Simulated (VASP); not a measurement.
# CoSn (P6/mmm) in VASP: further runs

CoSn is run at these levels: PBE; tasks: single point.

All numbers are computed with VASP 6.6.1; they aren't measurements. Logs are shortened: lines on timing, memory, paths and dates and some standing lists are left out, and cuts for length are marked.

### 1 The cell of the first run

The structure is hexagonal, space group P6/mmm (No. 191). The conventional cell has a = 5.720 Å, b = 5.720 Å, c = 4.230 Å, α = 90.00°, β = 90.00°, γ = 120.00°. Co (site symmetry mmm) has 6 Sn at 2.68 to 2.86 Å and 4 Co at 2.86 Å within 3.5 Å. Within 3.5 Å of Sn (site symmetry -6m2) lie 6 Co at 2.68 Å and 3 Sn at 3.30 Å. Within 4.0 Å of Sn (site symmetry 6/mmm) lie 6 Co at 2.86 Å and 12 Sn at 3.92 Å.

### 2 Single point, PBE (strain +0.080 along x and y, +0.000 along z)

The input, INCAR:

```
SYSTEM = CoSn
PREC = Accurate ; ENCUT = 520
EDIFF = 1E-6 ; ISMEAR = 0
SIGMA = 0.15 ; LREAL = .False.
LASPH = .True. ; NELM = 60
ALGO = Fast ; ISIF = 2
LWAVE = .False. ; LCHARG = .False.
GGA = PE ; NBANDS = 44
```

The input, KPOINTS:

```
regular mesh
0
Gamma
  12 12 12
  0 0 0
```

The input, POSCAR:

```
CoSn
1.0
    5.7203118071      0.0000000000      0.0000000000
   -2.8601559036      4.9539353425      0.0000000000
    0.0000000000      0.0000000000      4.2302876780
Co Sn
3 3
Direct
    0.0000000000      0.5000000000      0.0000000000
    0.5000000000      0.5000000000      0.0000000000
    0.5000000000      0.0000000000      0.0000000000
    0.6666666667      0.3333333333      0.5000000000
    0.3333333333      0.6666666667      0.5000000000
    0.0000000000      0.0000000000      0.0000000000
```

Potentials or basis: VASP PAW PBE potentials, release 64 (Co, Sn_d).

Command:

```sh
$ cat potpaw_PBE.64/Co/POTCAR potpaw_PBE.64/Sn_d/POTCAR > POTCAR
$ mpirun -np 1 vasp_std > vasp.out
```

OUTCAR:

```text
SYSTEM = CoSn
   PREC = Accurate
   ENCUT = 520
   EDIFF = 1E-6
   ISMEAR = 0
   LREAL = .False.
   LASPH = .True.
   NELM = 60
   ISIF = 2
   GGA = PE

 ion  position               nearest neighbor table
   1  0.000  0.500  0.000-   4 2.68   5 2.68   4 2.68   5 2.68   3 2.86   3 2.86   2 2.86   2 2.86
                             6 2.86   6 2.86
   2  0.500  0.500  0.000-   4 2.68   5 2.68   4 2.68   5 2.68   6 2.86   6 2.86   1 2.86   1 2.86
                             3 2.86   3 2.86
   3  0.500  0.000  0.000-   4 2.68   5 2.68   4 2.68   5 2.68   1 2.86   1 2.86   6 2.86   6 2.86
                             2 2.86   2 2.86
   4  0.667  0.333  0.500-   1 2.68   1 2.68   3 2.68   3 2.68   2 2.68   2 2.68   5 3.30   5 3.30
                             5 3.30
   5  0.333  0.667  0.500-   1 2.68   1 2.68   3 2.68   3 2.68   2 2.68   2 2.68   4 3.30   4 3.30
                             4 3.30
   6  0.000  0.000  0.000-   2 2.86   2 2.86   3 2.86   3 2.86   1 2.86   1 2.86

  LATTYP: Found a hexagonal cell.
 ALAT       =     5.7203118071
 C/A-ratio  =     0.7395204703

  Lattice vectors:

 A1 = (   5.7203118071,   0.0000000000,   0.0000000000)
 A2 = (  -2.8601559036,   4.9539353425,   0.0000000000)
 A3 = (   0.0000000000,   0.0000000000,   4.2302876780)

Analysis of symmetry for initial positions (statically):
=====================================================================
 Subroutine PRICEL returns:
 Original cell was already a primitive cell.

 Routine SETGRP: Setting up the symmetry group for a
 hexagonal supercell.

 Subroutine GETGRP returns: Found 24 space group operations
 (whereof 24 operations were pure point group operations)
 out of a pool of 24 trial point group operations.

The static configuration has the point symmetry D_6h.

Analysis of symmetry for dynamics (positions and initial velocities):
=====================================================================
 Subroutine PRICEL returns:
 Original cell was already a primitive cell.

 Routine SETGRP: Setting up the symmetry group for a
 hexagonal supercell.

 Subroutine GETGRP returns: Found 24 space group operations
 (whereof 24 operations were pure point group operations)
 out of a pool of 24 trial point group operations.

The dynamic configuration has the point symmetry D_6h.

 Subroutine INISYM returns: Found 24 space group operations
 (whereof 24 operations are pure point group operations),
 and found     1 'primitive' translations

----------------------------------------------------------------------------------------

                                     Primitive cell

  volume of cell :     119.8781

  direct lattice vectors                    reciprocal lattice vectors
     5.720311807  0.000000000  0.000000000     0.174815645  0.100929860  0.000000000
    -2.860155904  4.953935343  0.000000000     0.000000000  0.201859720  0.000000000
     0.000000000  0.000000000  4.230287678     0.000000000  0.000000000  0.236390543

  length of vectors
     5.720311807  5.720311807  4.230287678     0.201859720  0.201859720  0.236390543

  position of ions in fractional coordinates (direct lattice)
     0.000000000  0.500000000  0.000000000
     0.500000000  0.500000000  0.000000000
     0.500000000  0.000000000  0.000000000
     0.666666667  0.333333333  0.500000000
     0.333333333  0.666666667  0.500000000
     0.000000000  0.000000000  0.000000000

  ion indices of the primitive-cell ions
   primitive index   ion index
                 1           1
                 2           2
                 3           3
                 4           4
                 5           5
                 6           6

----------------------------------------------------------------------------------------

 KPOINTS: regular mesh

Automatic generation of k-mesh.
 Grid dimensions read from file:
 generate k-points for:   12   12   12

 Generating k-lattice:

  Cartesian coordinates                     Fractional coordinates (reciprocal lattice)
     0.014567970  0.008410822  0.000000000     0.083333333  0.000000000  0.000000000
     0.000000000  0.016821643  0.000000000     0.000000000  0.083333333  0.000000000
     0.000000000  0.000000000  0.019699212     0.000000000  0.000000000  0.083333333

  Length of vectors
     0.016821643  0.016821643  0.019699212

  Shift w.r.t. Gamma in fractional coordinates (k-lattice)
     0.000000000  0.000000000  0.000000000

 Subroutine IBZKPT returns following result:
 ===========================================

 Found    133 irreducible k-points:

 Following reciprocal coordinates:
            Coordinates               Weight
  0.000000  0.000000  0.000000      1.000000
  0.083333  0.000000  0.000000      6.000000
  0.166667 -0.000000  0.000000      6.000000
  0.250000  0.000000  0.000000      6.000000
  0.333333 -0.000000  0.000000      6.000000
  0.416667  0.000000  0.000000      6.000000
[... 16 lines left out ...]
  0.250000  0.000000  0.083333     12.000000
  0.333333 -0.000000  0.083333     12.000000
 [... further k-points ...]
   k-points           NKPTS =    133   k-points in BZ     NKDIM =    133   number of bands    NBANDS=     44
   number of dos      NEDOS =    301   number of ions     NIONS =      6
   total plane-waves  NPLWV =  73728
   dimension x,y,z NGX =    48 NGY =   48 NGZ =   32
   dimension x,y,z NGXF=    96 NGYF=   96 NGZF=   64
   ions per type =               3   3
   NGX,Y,Z   is equivalent  to a cutoff of  13.95, 13.95, 12.58 a.u.
   NGXF,Y,Z  is equivalent  to a cutoff of  27.90, 27.90, 25.15 a.u.
 SYSTEM =  CoSn
   PREC   = accura    normal or accurate (medium, high low for compatibility)
   ISTART =      0    job   : 0-new  1-cont  2-samecut
   ICHARG =      2    charge: 1-file 2-atom 10-const
   ISPIN  =      1    spin polarized calculation?
   LNONCOLLINEAR =      F non collinear calculations
   LSORBIT =      F    spin-orbit coupling
   LASPH  =      T    aspherical Exc in radial PAW
   ENCUT  =  520.0 eV  38.22 Ry    6.18 a.u.  10.64 10.64  7.87*2*pi/ulx,y,z
   NELM   =     60;   NELMIN=  2; NELMDL= -5     # of ELM steps
   EDIFF  = 0.1E-05   stopping-criterion for ELM
   LREAL  =      F    real-space projection
[... 7 lines left out ...]
   TEBEG  =    0.0;   TEEND  =   0.0 temperature during run
   PSTRESS=    0.0 pullay stress
   NELECT =      69.0000    total number of electrons
   NUPDOWN=      -1.0000    fix difference up-down
   EMIN   =  10.00;   EMAX   =-10.00  energy-range for DOS
   EFERMI =   0.00;   METHOD = LEGACY
   ISMEAR =     0;   SIGMA  =   0.15  broadening in eV -4-tet -1-fermi 0-gaus
   EFERMI_NEDOS =   21; number of points for ismear=-14 and -15
   IALGO  =     68    algorithm
   IMIX   =      4    mixing-type and parameters
     AMIX     =   0.40;   BMIX     =  1.00
     AMIX_MAG =   1.60;   BMIX_MAG =  1.00
  volume/ion in A,a.u.               =      19.98       134.83
  Fermi-wavevector in a.u.,A,eV,Ry     =   1.361793  2.573416 25.231748  1.854481
  Thomas-Fermi vector in A             =   2.488339
   LORBIT       =      0    0 simple, 1 ext, 2 COOP (PROOUT), +10 PAW based schemes
   GGA     = PE    functional components
   LHFCALC =     F    Hartree Fock is set to
   AEXX    =    0.0000 exact exchange contribution
   IVDW    =     0    specifies the selected vdW correction
   LEPSILON=     F    determine dielectric tensor
   LRPA    =     F    only Hartree local field effects (RPA)
 non-spin polarized calculation
 RMM-DIIS sequential band-by-band and
 Gauss-broadening in eV      SIGMA  =   0.15
  energy-cutoff  :      520.00
  volume of cell :      119.88
 maximum number of plane-waves:      3292
 NGX is ok and might be reduce to    48
   NGX = 21   NGY = 21   NGZ = 15

 number of electron      69.0000000 magnetization

 Free energy of the ion-electron system (eV)
  ---------------------------------------------------
  ext. energy  EPLUGINS =         0.00000000
  ---------------------------------------------------
  free energy    TOTEN  =       -32.26077261 eV

  energy without entropy =      -32.22102461  energy(sigma->0) =      -32.24089861

 E-fermi :   7.8351     XC(G=0): -10.9255

 val. band max:        7.8348320195   @ k =   0.2500   0.2500   0.3333
 cond. band min:       7.8372600203   @ k =   0.1667  -0.0000   0.4167
 fundamental gap:      0.0024280008
 Fermi energy:         7.8350544002

 k-point     1 :       0.0000    0.0000    0.0000
  band No.  band energies     occupation
      1     -13.7826      2.00000
      2     -13.6919      2.00000
      3     -13.6919      2.00000
      4     -13.5209      2.00000
      5     -13.5209      2.00000
      6     -13.4267      2.00000
[... 36 lines left out ...]
     43      13.2814      0.00000
     44      14.1550      0.00000

 k-point     2 :       0.0833    0.0000    0.0000
  band No.  band energies     occupation
      1     -13.7825      2.00000
      2     -13.6919      2.00000
      3     -13.6919      2.00000
      4     -13.5209      2.00000
      5     -13.5208      2.00000
      6     -13.4295      2.00000
[... 36 lines left out ...]
     43      13.1813      0.00000
     44      13.2014      0.00000

 k-point     3 :       0.1667   -0.0000    0.0000
  band No.  band energies     occupation
      1     -13.7821      2.00000
      2     -13.6920      2.00000
      3     -13.6917      2.00000
      4     -13.5208      2.00000
      5     -13.5203      2.00000
      6     -13.4360      2.00000
[... 36 lines left out ...]
     43      12.5185      0.00000
     44      12.9838      0.00000

 k-point     4 :       0.2500    0.0000    0.0000
  band No.  band energies     occupation
      1     -13.7817      2.00000
      2     -13.6921      2.00000
      3     -13.6915      2.00000
      4     -13.5207      2.00000
      5     -13.5197      2.00000
      6     -13.4433      2.00000
[... 882 lines left out ...]
     43      12.1917      0.00000
     44      13.8163      0.00000

 k-point    23 :       0.2500    0.0000    0.0833
  band No.  band energies     occupation
      1     -13.7808      2.00000
      2     -13.6924      2.00000
      3     -13.6918      2.00000
      4     -13.5208      2.00000
      5     -13.5198      2.00000
      6     -13.4431      2.00000
[... 36 lines left out ...]
     43      11.9954      0.00000
     44      13.6595      0.00000

 k-point    24 :       0.3333   -0.0000    0.0833
  band No.  band energies     occupation
      1     -13.7804      2.00000
      2     -13.6925      2.00000
      3     -13.6916      2.00000
      4     -13.5208      2.00000
      5     -13.5191      2.00000
      6     -13.4494      2.00000
[... 36 lines left out ...]
     43      12.1653      0.00000
     44      13.2860      0.00000

 [... further k-points ...]
[... 5 lines left out ...]
  --------------------------------------------------------------------------------------
  -------------------------------------------------------------------------------------
  Total      -11.7253020    -11.7253020     -5.4168762      0.0000000      0.0000000      0.0000000
  in kB     -156.7092676   -156.7092676    -72.3968308      0.0000000      0.0000000      0.0000000
  external PRESSURE =    -128.6051220 kB  Pullay stress =       0.0000000 kB

 VOLUME and BASIS-vectors are now :
 -----------------------------------------------------------------------------
  energy-cutoff  :      520.00
  volume of cell :      119.88
      direct lattice vectors                 reciprocal lattice vectors
     5.720311807  0.000000000  0.000000000     0.174815645  0.100929860  0.000000000
    -2.860155904  4.953935343  0.000000000     0.000000000  0.201859720  0.000000000
     0.000000000  0.000000000  4.230287678     0.000000000  0.000000000  0.236390543

 POSITION                                       TOTAL-FORCE (eV/Angst)
 -----------------------------------------------------------------------------------
     -1.43008      2.47697      0.00000         0.000000      0.000000      0.000000
      1.43008      2.47697      0.00000         0.000000      0.000000      0.000000
      2.86016      0.00000      0.00000         0.000000      0.000000      0.000000
      2.86016      1.65131      2.11514         0.000000      0.000000      0.000000
     -0.00000      3.30262      2.11514        -0.000000     -0.000000      0.000000
      0.00000      0.00000      0.00000         0.000000      0.000000      0.000000
 -----------------------------------------------------------------------------------
    total drift:                               -0.000000      0.000000      0.000000

  FREE ENERGIE OF THE ION-ELECTRON SYSTEM (eV)
  ---------------------------------------------------
  free  energy   TOTEN  =       -32.2607726065 eV

  energy  without entropy=      -32.2210246064  energy(sigma->0) =      -32.24089861
```

It took 17 min on 1 thread of Intel Xeon Platinum 8375C at 2.90GHz (Ice Lake), shared host; peak memory 0.65 GiB.

What came out:

* Free energy: -32.2608 eV
* Pressure: -12.9 GPa
* Band gap on the k mesh: zero (an odd number of electrons rules out a gap without spin polarisation)

Caveat: the cell differs from its parent crystal (strain +0.080 along x and y, +0.000 along z); the stress differs along the axes, from -16 to -7 GPa; spin-orbit coupling is left out, which moves the levels of the heavy elements; the run has no spin polarisation. Spin polarisation is off, so any magnetic state and its effect on volume and gap are missing.

### 3 Single point, PBE (strain +0.080 along x and y, +0.080 along z)

The input, INCAR:

```
PREC = Accurate ; ENCUT = 520
EDIFF = 1E-6 ; ISMEAR = 0
SIGMA = 0.15 ; LREAL = F
LASPH = T ; NELM = 100
ALGO = Fast ; ISIF = 2
LWAVE = F ; LCHARG = F
GGA = PE ; NBANDS = 44
```

The input, KPOINTS:

```
regular mesh
0
Gamma
  12 12 12
```

Edit POSCAR of step 2 so:

```diff
@@ -4,3 +4,3 @@
    -2.8601559036      4.9539353425      0.0000000000
-    0.0000000000      0.0000000000      4.2302876780
+    0.0000000000      0.0000000000      4.5687106922
 Co Sn
```

Potentials or basis: VASP PAW PBE potentials, release 64 (Co, Sn_d).

Command:

```sh
$ cat potpaw_PBE.64/Co/POTCAR potpaw_PBE.64/Sn_d/POTCAR > POTCAR
$ mpirun -np 1 vasp_std > vasp.out
```

It took 16 min on 1 thread of Intel Xeon 8259CL, shared host; peak memory 0.7 GiB.

The run converged. Its results:

- Free energy: -31.5225 eV
- Pressure: -16.7 GPa
- Band gap on the k mesh: zero (an odd number of electrons rules out a gap without spin polarisation)

Stress tensor (GPa, compression positive):
```
-16.72   0.00   0.00
  0.00 -16.72   0.00
  0.00   0.00 -16.53
```

Levels at points of the mesh, in eV from the Fermi level:
```csv
k point,band 32,band 33,band 34,band 35,band 36,band 37
"(0.00, 0.00, 0.00)",-0.33,-0.32,-0.32,0.14,0.30,0.94
"(0.50, 0.00, 0.00)",-0.33,-0.32,0.48,0.79,0.94,1.34
"(0.00, 0.00, 0.50)",-0.38,-0.38,-0.36,-0.33,-0.33,0.00
"(0.50, 0.00, 0.50)",-0.55,-0.37,-0.32,-0.31,-0.21,0.34
```

Caveat: the cell differs from its parent crystal (strain +0.080 along x and y, +0.080 along z); the cell stands under tension; spin-orbit coupling is left out, which moves the levels of the heavy elements; the run has no spin polarisation.
